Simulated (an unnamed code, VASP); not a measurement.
Two plane-wave programs on MgCd3O

```
Mg Cd O
1.0
     4.39977    0.00000    0.00000
     0.00000    4.39977    0.00000
     0.00000    0.00000    5.24054
Mg Cd O
1 3 1
Cartesian
  0.0000 0.0000 0.2082
  2.1999 2.1999 0.4557
  0.0000 2.1999 2.5414
  2.1999 0.0000 2.5414
  2.1999 2.1999 3.5181
```

Change from the starting cell: species swapped into the NdBPt3 type (P4mm, No. 99).

Alike in both runs: task relaxation of cell and atoms; functional PBE; k mesh 8 × 8 × 8; occupations gaussian, width 0.1 eV; no spin polarisation.

|  | VASP | unnamed code |
| --- | --- | --- |
| version | VASP 6.6.1 | unnamed code |
| potentials or method | VASP PAW PBE potentials, release 64 (Mg, Cd, O) | scalar-relativistic, plane waves, PAW |
| plane-wave cutoff (eV) | 600 | 420 |
| valence electrons in the cell | 44 | 76 |

VASP gave:

- gap on the k mesh at the Fermi level, each at its own relaxed structure (eV): none
- relaxed volume (Å³/atom): 20.52
- relaxed length of the cell vector where the two differ most in proportion (Å): 5.449

Q: What did the unnamed code give for the same quantities?

A: gap on the k mesh at the Fermi level, each at its own relaxed structure (eV): none; relaxed volume (Å³/atom): 20.44; relaxed length of the cell vector where the two differ most in proportion (Å): 5.437.

A gap of «none» marks a metal or a gap that the smearing closes. VASP's potentials hold 44 valence electrons a cell and the unnamed code's 76, so a difference there can come from the potentials and not from the codes.

How long it took:

- unnamed code: 8.1 min of wall time on 1 thread of an Intel Xeon at 2.5 GHz (Skylake/Cascade Lake), started by `dft run input.yaml --threads 1 --pin off --max-ram 2560MiB --backend cpu --events-out ev --progress --plain --runs-dir out`.

Each run was timed once on a host shared with other jobs, which can slow it. The unnamed code's time covers its whole relaxation, of 9 steps. The unnamed code was a development build.
